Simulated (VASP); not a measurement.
# SrAg3 (Pmm2) in VASP: single point with PBE

Aim: the single point of SrAg3 with PBE.

All numbers are computed with VASP 6.6.1; they aren't measurements. Logs are shortened: lines on timing, memory, paths and dates and some standing lists are left out, and cuts for length are marked.

## Step 1: The cell of the first run

The structure is orthorhombic, space group Pmm2 (No. 25). Conventional cell: a = 4.571 Å, b = 4.571 Å, c = 4.571 Å, α = 90.00°, β = 90.00°, γ = 90.00°. Within 4.1 Å of Sr (site symmetry mm2) lie 12 Ag at 3.09 to 3.38 Å. Within 4.1 Å of Ag (site symmetry mm2) lie 4 Sr at 3.09 to 3.38 Å and 8 Ag at 3.09 to 3.38 Å. Ag (site symmetry mm2) has 8 Ag at 3.09 to 3.38 Å and 4 Sr at 3.23 Å within 4.1 Å. Within 4.3 Å of Ag (site symmetry mm2) lie 4 Sr at 3.23 Å and 8 Ag at 3.23 to 3.24 Å.

## Step 2: Single point, PBE (atom 2 (Ag) moved 0.2 Å along z)

INCAR

```
SYSTEM = SrAg3
PREC = Accurate ; ENCUT = 520
EDIFF = 1E-6 ; ISMEAR = 0
SIGMA = 0.05 ; LREAL = .FALSE.
LASPH = .TRUE. ; NELM = 100
ALGO = Fast ; ISIF = 2
LWAVE = .FALSE. ; LCHARG = .TRUE.
GGA = PE ; LELF = .TRUE.
LVHAR = .TRUE. ; NBANDS = 30
```

KPOINTS

```
regular mesh
0
G
  8 8 8
  0 0 0
```

POSCAR

```
SrAg3
1.0
    4.5708679551      0.0000000000      0.0000000000
    0.0000000000      4.5708679551      0.0000000000
    0.0000000000      0.0000000000      4.5708679551
Sr Ag
1 3
Direct
    0.0000000000      0.0000000000      0.0000000000
    0.0000000000      0.5000000000      0.5437553659
    0.5000000000      0.5000000000      0.0000000000
    0.5000000000      0.0000000000      0.5000000000
```

Potentials or basis: VASP PAW PBE potentials, release 64 (Sr_sv, Ag).

Launch:

```console
$ cat potpaw_PBE.64/Sr_sv/POTCAR potpaw_PBE.64/Ag/POTCAR > POTCAR
$ mpirun -np 1 vasp_std > vasp.out
```

OUTCAR:

```text
SYSTEM = SrAg3
   PREC = Accurate
   ENCUT = 520
   EDIFF = 1E-6
   ISMEAR = 0
   LREAL = .FALSE.
   LASPH = .TRUE.
   NELM = 100
   ISIF = 2
   GGA = PE

 ion  position               nearest neighbor table
   1  0.000  0.000  0.000-   2 3.09   2 3.09   4 3.23   4 3.23   3 3.23   3 3.23   3 3.23   4 3.23
                             4 3.23   3 3.23   2 3.38   2 3.38
   2  0.000  0.500  0.544-   1 3.09   3 3.09   1 3.09   3 3.09   4 3.24   4 3.24   4 3.24   4 3.24
                             1 3.38   3 3.38   3 3.38   1 3.38
   3  0.500  0.500  0.000-   2 3.09   2 3.09   4 3.23   4 3.23   1 3.23   4 3.23   4 3.23   1 3.23
                             1 3.23   1 3.23   2 3.38   2 3.38
   4  0.500  0.000  0.500-   1 3.23   3 3.23   1 3.23   3 3.23   3 3.23   3 3.23   1 3.23   1 3.23
                             2 3.24   2 3.24   2 3.24   2 3.24

  LATTYP: Found a simple cubic cell.
 ALAT       =     4.5708679551

  Lattice vectors:

 A1 = (   4.5708679551,   0.0000000000,   0.0000000000)
 A2 = (   0.0000000000,   4.5708679551,   0.0000000000)
 A3 = (   0.0000000000,   0.0000000000,   4.5708679551)

Analysis of symmetry for initial positions (statically):
=====================================================================
 Subroutine PRICEL returns:
 Original cell was already a primitive cell.

 Routine SETGRP: Setting up the symmetry group for a
 simple cubic supercell.

 Subroutine GETGRP returns: Found  4 space group operations
 (whereof  4 operations were pure point group operations)
 out of a pool of 48 trial point group operations.

The static configuration has the point symmetry C_2v.

Analysis of symmetry for dynamics (positions and initial velocities):
=====================================================================
 Subroutine PRICEL returns:
 Original cell was already a primitive cell.

 Routine SETGRP: Setting up the symmetry group for a
 simple cubic supercell.

 Subroutine GETGRP returns: Found  4 space group operations
 (whereof  4 operations were pure point group operations)
 out of a pool of 48 trial point group operations.

The dynamic configuration has the point symmetry C_2v.

 Subroutine INISYM returns: Found  4 space group operations
 (whereof  4 operations are pure point group operations),
 and found     1 'primitive' translations

----------------------------------------------------------------------------------------

                                     Primitive cell

  volume of cell :      95.4984

[... 82 lines left out ...]
 SYSTEM =  SrAg3
   PREC   = accura    normal or accurate (medium, high low for compatibility)
   ISTART =      0    job   : 0-new  1-cont  2-samecut
   ICHARG =      2    charge: 1-file 2-atom 10-const
   ISPIN  =      1    spin polarized calculation?
   LNONCOLLINEAR =      F non collinear calculations
   LSORBIT =      F    spin-orbit coupling
   LASPH  =      T    aspherical Exc in radial PAW
   ENCUT  =  520.0 eV  38.22 Ry    6.18 a.u.   8.50  8.50  8.50*2*pi/ulx,y,z
   NELM   =    100;   NELMIN=  2; NELMDL= -5     # of ELM steps
   EDIFF  = 0.1E-05   stopping-criterion for ELM
   LREAL  =      F    real-space projection
[... 7 lines left out ...]
   TEBEG  =    0.0;   TEEND  =   0.0 temperature during run
   PSTRESS=    0.0 pullay stress
   NELECT =      43.0000    total number of electrons
   NUPDOWN=      -1.0000    fix difference up-down
   EMIN   =  10.00;   EMAX   =-10.00  energy-range for DOS
   EFERMI =   0.00;   METHOD = LEGACY
   ISMEAR =     0;   SIGMA  =   0.05  broadening in eV -4-tet -1-fermi 0-gaus
   EFERMI_NEDOS =   21; number of points for ismear=-14 and -15
   IALGO  =     68    algorithm
   IMIX   =      4    mixing-type and parameters
     AMIX     =   0.40;   BMIX     =  1.00
     AMIX_MAG =   1.60;   BMIX_MAG =  1.00
  volume/ion in A,a.u.               =      23.87       161.11
  Fermi-wavevector in a.u.,A,eV,Ry     =   1.254774  2.371180 21.421812  1.574459
  Thomas-Fermi vector in A             =   2.388563
   LORBIT       =      0    0 simple, 1 ext, 2 COOP (PROOUT), +10 PAW based schemes
   GGA     = PE    functional components
   LHFCALC =     F    Hartree Fock is set to
   AEXX    =    0.0000 exact exchange contribution
   IVDW    =     0    specifies the selected vdW correction
   LEPSILON=     F    determine dielectric tensor
   LRPA    =     F    only Hartree local field effects (RPA)
 non-spin polarized calculation
 RMM-DIIS sequential band-by-band and
 Gauss-broadening in eV      SIGMA  =   0.05
  energy-cutoff  :      520.00
  volume of cell :       95.50
 maximum number of plane-waves:      2612
 NGX is ok and might be reduce to    36
   NGX = 17   NGY = 17   NGZ = 17

 number of electron      42.9999981 magnetization

 Free energy of the ion-electron system (eV)
  ---------------------------------------------------
  ext. energy  EPLUGINS =         0.00000000
  ---------------------------------------------------
  free energy    TOTEN  =        -9.90334002 eV

  energy without entropy =       -9.90013960  energy(sigma->0) =       -9.90173981

 E-fermi :   5.2729     XC(G=0): -10.3429

 val. band max:        5.2614431914   @ k =   0.5000   0.3750   0.3750
 cond. band min:       5.2745456123   @ k =   0.3750   0.3750   0.5000
 fundamental gap:      0.0131024210
 Fermi energy:         5.2728922989

 k-point     1 :       0.0000    0.0000    0.0000
  band No.  band energies     occupation
      1     -30.1365      2.00000
      2     -12.2034      2.00000
      3     -12.2020      2.00000
      4     -12.1965      2.00000
      5      -0.6672      2.00000
      6      -0.0497      2.00000
[... 781 lines left out ...]
     29      11.4819      0.00000
     30      12.0366      0.00000

 [... further k-points ...]
[... 5 lines left out ...]
  --------------------------------------------------------------------------------------
  -------------------------------------------------------------------------------------
  Total        0.2278949      0.3809759      0.2810667      0.0000000      0.0000000      0.0000000
  in kB        3.8233952      6.3916360      4.7154589      0.0000000      0.0000000      0.0000000
  external PRESSURE =       4.9768300 kB  Pullay stress =       0.0000000 kB

 VOLUME and BASIS-vectors are now :
 -----------------------------------------------------------------------------
  energy-cutoff  :      520.00
  volume of cell :       95.50
      direct lattice vectors                 reciprocal lattice vectors
     4.570867955  0.000000000  0.000000000     0.218776830  0.000000000  0.000000000
     0.000000000  4.570867955  0.000000000     0.000000000  0.218776830  0.000000000
     0.000000000  0.000000000  4.570867955     0.000000000  0.000000000  0.218776830

 POSITION                                       TOTAL-FORCE (eV/Angst)
 -----------------------------------------------------------------------------------
      0.00000      0.00000      0.00000         0.000000      0.000000      0.462774
      0.00000      2.28543      2.48543         0.000000      0.000000     -0.479408
      2.28543      2.28543      0.00000         0.000000      0.000000      0.005694
      2.28543      0.00000      2.28543         0.000000      0.000000      0.010940
 -----------------------------------------------------------------------------------
    total drift:                                0.000000      0.000000     -0.001119

  FREE ENERGIE OF THE ION-ELECTRON SYSTEM (eV)
  ---------------------------------------------------
  free  energy   TOTEN  =        -9.9033400248 eV

  energy  without entropy=       -9.9001396016  energy(sigma->0) =       -9.90173981
```

OSZICAR:

```text
N       E                     dE             d eps       ncg     rms          rms(c)
DAV:   1     0.266663642179E+03    0.26666E+03   -0.21371E+04  7500   0.136E+03
DAV:   2    -0.179081316145E+01   -0.26845E+03   -0.25688E+03  8160   0.306E+02
DAV:   3    -0.106492518900E+02   -0.88584E+01   -0.87745E+01  9754   0.533E+01
DAV:   4    -0.109320299588E+02   -0.28278E+00   -0.28224E+00 10426   0.689E+00
DAV:   5    -0.109349700678E+02   -0.29401E-02   -0.29399E-02  9074   0.734E-01    0.267E+01
RMM:   6    -0.992919404914E+01    0.10058E+01   -0.45456E+00  7676   0.119E+01    0.124E+01
RMM:   7    -0.990726702780E+01    0.21927E-01   -0.20774E-01  8412   0.265E+00    0.466E+00
RMM:   8    -0.990312720342E+01    0.41398E-02   -0.27965E-02  9228   0.896E-01    0.423E-01
RMM:   9    -0.990315928772E+01   -0.32084E-04   -0.48576E-03 10125   0.311E-01    0.201E-01
RMM:  10    -0.990328890553E+01   -0.12962E-03   -0.11061E-03 12006   0.126E-01    0.515E-02
RMM:  11    -0.990332477530E+01   -0.35870E-04   -0.25998E-04 11934   0.595E-02    0.248E-02
RMM:  12    -0.990333575939E+01   -0.10984E-04   -0.84076E-05 12692   0.335E-02    0.611E-03
RMM:  13    -0.990333915365E+01   -0.33943E-05   -0.24850E-05 10571   0.159E-02    0.197E-03
RMM:  14    -0.990334002481E+01   -0.87116E-06   -0.79897E-06  8617   0.927E-03
   1 F= -.99033400E+01 E0= -.99017398E+01  d E =-.320042E-02
```

It took 4.9 min on 1 thread of Intel Xeon Platinum 8488C (Sapphire Rapids), shared host; peak memory 0.43 GiB.

What came out:

* Free energy: -9.9033 eV
* Pressure: 0.5 GPa
* Largest force: 0.479 eV/Å

Forces on the atoms (eV/Å):
```
Sr   0.000  0.000  0.463
Ag   0.000  0.000 -0.479
Ag   0.000  0.000  0.006
Ag   0.000  0.000  0.011
```

Stress tensor (GPa, compression positive):
```
0.38 0.00 0.00
0.00 0.64 0.00
0.00 0.00 0.47
```

Levels at points of the mesh, in eV from the Fermi level:
```tsv
k point	band 18	band 19	band 20	band 21	band 22	band 23	band 24	band 25
(0.00, 0.00, 0.00)	-3.46	-3.44	-3.43	1.34	1.48	1.88	1.88	2.02
(0.50, 0.00, 0.00)	-3.79	-3.47	-3.43	-3.30	1.62	1.66	1.71	3.78
(0.00, 0.50, 0.00)	-3.79	-3.48	-3.44	-3.30	1.66	1.69	1.79	3.74
(0.00, 0.00, 0.50)	-3.83	-3.47	-3.45	-3.27	1.66	1.66	1.78	3.75
(0.50, 0.50, 0.00)	-4.14	-3.97	-2.89	-1.01	-0.94	-0.94	2.57	2.61
(0.00, 0.50, 0.50)	-4.10	-3.90	-2.88	-1.07	-0.92	-0.88	2.54	2.56
(0.50, 0.00, 0.50)	-4.16	-3.96	-2.90	-1.15	-0.94	-0.81	2.57	2.57
(0.50, 0.50, 0.50)	-3.61	-3.60	-0.29	-0.11	-0.10	0.02	0.66	0.67
```

Caveat: the cell differs from its parent crystal (atom 2 (Ag) moved 0.2 Å along z).
